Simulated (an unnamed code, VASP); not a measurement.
## One calculation of Al2Cu, two programs

```xyz
6
Lattice="-3.0714 3.0714 2.3721 3.0714 -3.0714 2.3721 3.0714 3.0714 -2.3721" Properties=species:S:1:pos:R:3 pbc="T T T"
Al    0.9621    2.1093    2.3721
Al    0.9621    4.0334    0.0000
Al    2.1093   -0.9621    2.3721
Al    2.1093    0.9621    0.0000
Cu    0.0000    0.0000    1.1860
Cu    0.0000    0.0000    3.5581
```

Alike in both runs: functional PBE; k mesh 4 × 4 × 4; occupations gaussian, width 0.1 eV; no spin polarisation.

The unnamed code relaxed the structure, and its values are those at the end. VASP's run is a single point on that final structure, the one shown.

|  | VASP | unnamed code |
| --- | --- | --- |
| version | VASP 6.6.1 | unnamed code |
| potentials or method | VASP PAW PBE potentials, release 64 (Al, Cu) | scalar-relativistic, plane waves, PAW |
| plane-wave cutoff (eV) | 520 | 420 |
| valence electrons in the cell | 34 | 50 |

The unnamed code gave:

| Property | Result |
| --- | --- |
| gap on the k mesh at the Fermi level (eV) | none |
| pressure (GPa) | 0.2 |
| rms of the force components (eV/Å) | 0.021 |

Q: Which values does VASP return?

A: gap on the k mesh at the Fermi level (eV): none; pressure (GPa): 0.3; rms of the force components (eV/Å): 0.023.

A gap of «none» marks a metal or a gap that the smearing closes. The functional is the same, so the differences come from potentials, cutoffs and numerics. VASP's potentials hold 34 valence electrons a cell and the unnamed code's 50, so a difference there can come from the potentials and not from the codes.

The k mesh is coarse, so the values compare programs but aren't converged.

Time and hardware:

|  | unnamed code | VASP |
| --- | --- | --- |
| wall time | 6.8 s | not given |
| run on | 1 thread | 1 core |
| processor | Intel Xeon 6975P-C (Granite Rapids) | Intel Xeon 6975P-C (Granite Rapids) |
| launch command | `dft run input.yaml --threads 1 --pin off --max-ram 2560MiB --backend cpu --events-out ev --progress --plain --runs-dir out` | `mpirun -np 1 vasp_std > vasp.out` |

Each time is that of a single run on a host shared with other jobs, which can slow it. The unnamed code's time covers its whole relaxation, of 4 steps. The unnamed code was a development build.
